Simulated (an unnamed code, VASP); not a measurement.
**Sb2C3 in VASP and in the unnamed code**

```
Sb C
1.0
     3.41528    0.00000    0.00000
    -1.70764    2.95772    0.00000
     0.00000    0.00000    7.03914
Sb C
2 3
Direct
  0.33333 0.66667 0.21872
  0.66667 0.33333 0.78128
  0.00000 0.00000 0.00000
  0.33333 0.66667 0.64998
  0.66667 0.33333 0.35002
```

Alike in both runs: task relaxation of cell and atoms; functional PBE; k mesh 12 × 12 × 6; occupations gaussian, width 0.1 eV; no spin polarisation.

```csv
,VASP,unnamed code
version,VASP 6.6.1,unnamed code
potentials or method,"VASP PAW PBE potentials, release 64 (Sb, C)","scalar-relativistic, plane waves, PAW"
plane-wave cutoff (eV),600,420
valence electrons in the cell,22,42
```

|  | VASP | unnamed code | unnamed code less VASP |
| --- | --- | --- | --- |
| gap on the k mesh at the Fermi level, each at its own relaxed structure (eV) | none | none | - |
| relaxed volume (Å³/atom) | 14.25 | 14.27 | +0.022 |
| relaxed length of the cell vector where the two differ most in proportion (Å) | 7.049 | 7.068 | +0.0191 |

A gap of «none» marks a metal or a gap that the smearing closes. VASP's potentials hold 22 valence electrons a cell and the unnamed code's 42, so a difference there can come from the potentials and not from the codes.

Neither program's run includes spin-orbit coupling.

Run times:

|  | VASP | unnamed code |
| --- | --- | --- |
| wall time | not given | 104 s |
| run on | 1 core | 1 thread |
| processor | Intel Xeon 8259CL | Intel Xeon at 2.5 GHz (Skylake/Cascade Lake) |
| launch command | `mpirun -np 1 vasp_std > vasp.out` | `dft run input.yaml --threads 1 --pin off --max-ram 2560MiB --backend cpu --events-out ev --progress --plain --runs-dir out` |

Each time is that of a single run on a host shared with other jobs, which can slow it. The unnamed code's time covers its whole relaxation, of 6 steps. The unnamed code was a development build.
